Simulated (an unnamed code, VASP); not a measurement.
# Ag3Cl2: VASP beside the unnamed code

Contents of INCAR:

```
SYSTEM = Ag3Cl2
PREC = Accurate
ENCUT = 600
EDIFF = 1E-7
ISMEAR = 0
SIGMA = 0.1
LREAL = .FALSE.
LASPH = .TRUE.
NELM = 80
ALGO = Normal
ISIF = 3
LWAVE = .FALSE.
LCHARG = .FALSE.
GGA = PE
IBRION = 2
NSW = 90
EDIFFG = -0.04
```

KPOINTS

```
regular mesh
0
G
  6 6 4
  0 0 0
```

The input POSCAR:

```
Ag3Cl2
1.0
    4.6769437754      0.0000000000      0.0000000000
   -2.3384718877      4.0503521215      0.0000000000
    0.0000000000      0.0000000000      6.7775956917
Ag Cl
3 2
Direct
    0.5000000000      0.0000000000      0.5000000000
    0.0000000000      0.5000000000      0.5000000000
    0.5000000000      0.5000000000      0.5000000000
    0.0000000000      0.0000000000      0.3120696986
    0.0000000000      0.0000000000      0.6879303014
```

Input for the unnamed code:

```yaml
crystal:
  lattice:
    - [4.6769437754, 0.0, 0.0]
    - [-2.3384718877, 4.0503521215, 0.0]
    - [0.0, 0.0, 6.7775956917]
  atoms:
    - { symbol: Ag, position: [0.5, 0.0, 0.5] }
    - { symbol: Ag, position: [0.0, 0.5, 0.5] }
    - { symbol: Ag, position: [0.5, 0.5, 0.5] }
    - { symbol: Cl, position: [0.0, 0.0, 0.3120696986] }
    - { symbol: Cl, position: [0.0, 0.0, 0.6879303014] }
basis:
  ecutwfc: 420
kpoints:
  mp_grid: { grid: [6, 6, 4] }
hamiltonian:
  xc: pbe
scf:
  occupations: { method: gaussian, width: 0.1 }
  lower_state_search: "off"
output:
  forces: true
  stress: true
  eigenvalues: true
relax:
  adjacent_minimum: "off"
  f_tol: 0.04
  max_steps: 70
  cell: { stress_tol: 0.4 }
```

Alike in both runs: task relaxation of cell and atoms; functional PBE; k mesh 6 × 6 × 4; occupations gaussian, width 0.1 eV; no spin polarisation.

|  | VASP | unnamed code |
| --- | --- | --- |
| version | VASP 6.6.1 | unnamed code |
| potentials or method | VASP PAW PBE potentials, release 64 (Ag, Cl), cutoff 600 eV | scalar-relativistic, plane waves, PAW |
| valence electrons in the cell | 47 | 71 |

```csv
,VASP,unnamed code,unnamed code less VASP
"gap on the k mesh at the Fermi level, each at its own relaxed structure (eV)",none,none,-
relaxed volume (Å³/atom),37.05,37.95,+0.898
relaxed cell length with the largest relative difference (Å),7.393,7.557,+0.1638
```

A gap of «none» marks a metal or a gap that the smearing closes. VASP's potentials hold 47 valence electrons a cell and the unnamed code's 71, so a difference there can come from the potentials and not from the codes.

Noted on VASP's run: the volume moved by over 15 %.

How long it took:

|  | VASP | unnamed code |
| --- | --- | --- |
| wall time | not given | 32 s |
| run on | 1 core | 1 thread |
| processor | AMD EPYC 9R45 (Zen 5) | AMD EPYC 9R45 (Zen 5) |
| launch command | `mpirun -np 1 vasp_std > vasp.out` | `dft run input.yaml --threads 1 --pin off --max-ram 2560MiB --backend cpu --events-out ev --progress --plain --runs-dir out` |

Each run was timed once on a shared host, so it is rough. The unnamed code's time covers its whole relaxation, of 12 steps. The unnamed code was a development build. These times show the scale of the cost.
